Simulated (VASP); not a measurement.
Set up this calculation in VASP 6.6.1, as the native input.

| Quantity | Value |
| --- | --- |
| Task | single point |
| Functional | PBEsol |
| Potentials or basis | VASP PAW PBE potentials, release 64 (Cu, Au) |
| Cutoff | 600 eV |
| k mesh | 5 × 5 × 5 |
| Occupations | fermi-dirac, width 0.1 eV |
| Spin | no spin polarisation |
| Dipole correction | no |
| Further INCAR settings | ALGO = Normal; EDIFF = 1e-06; NBANDS = 30 |

The structure of CuAu3 lies in POSCAR:

```
CuAu3
1.0
    3.9800000000      0.0000000000      0.0000000000
    0.0000000000      3.9800000000      0.0000000000
    0.0000000000      0.0000000000      3.9800000000
Cu Au
1 3
Direct
    0.0000000000      0.0000000000      0.0000000000
    0.0000000000      0.5000000000      0.5000000000
    0.5000000000      0.0000000000      0.5000000000
    0.5000000000      0.5000000000      0.0000000000
```

These files were run (other wordings do the same):

INCAR

```
  PREC = Accurate
  ENCUT = 600
  EDIFF = 1E-6
  ISMEAR = -1
  SIGMA = 0.1
  LREAL = F
  LASPH = T
  NELM = 120
  ALGO = Normal
  ISIF = 2
  LWAVE = F
  LCHARG = F
  GGA = PS
  NBANDS = 30
  GGA_COMPAT = F
```

KPOINTS

```
Automatic mesh
0
Gamma
  5 5 5
```

Potentials or basis: VASP PAW PBE potentials, release 64 (Cu, Au).

Command:

```sh
$ cat potpaw_PBE.64/Cu/POTCAR potpaw_PBE.64/Au/POTCAR > POTCAR
$ mpirun -np 1 vasp_std > vasp.out
```

Results of the run:

```json
{
  "Pressure": "-0.5 GPa",
  "Band gap on the k mesh": "zero (bands 22 and 23 overlap by 1.02 eV)"
}
```

Caveat: the PAW data sets were made with another functional, which shifts forces and pressure a little; spin-orbit coupling is left out, which moves the levels of the heavy elements.

It took 23 s on 1 thread of Intel Xeon 8481C, on a shared host, peak memory 0.18 GiB.
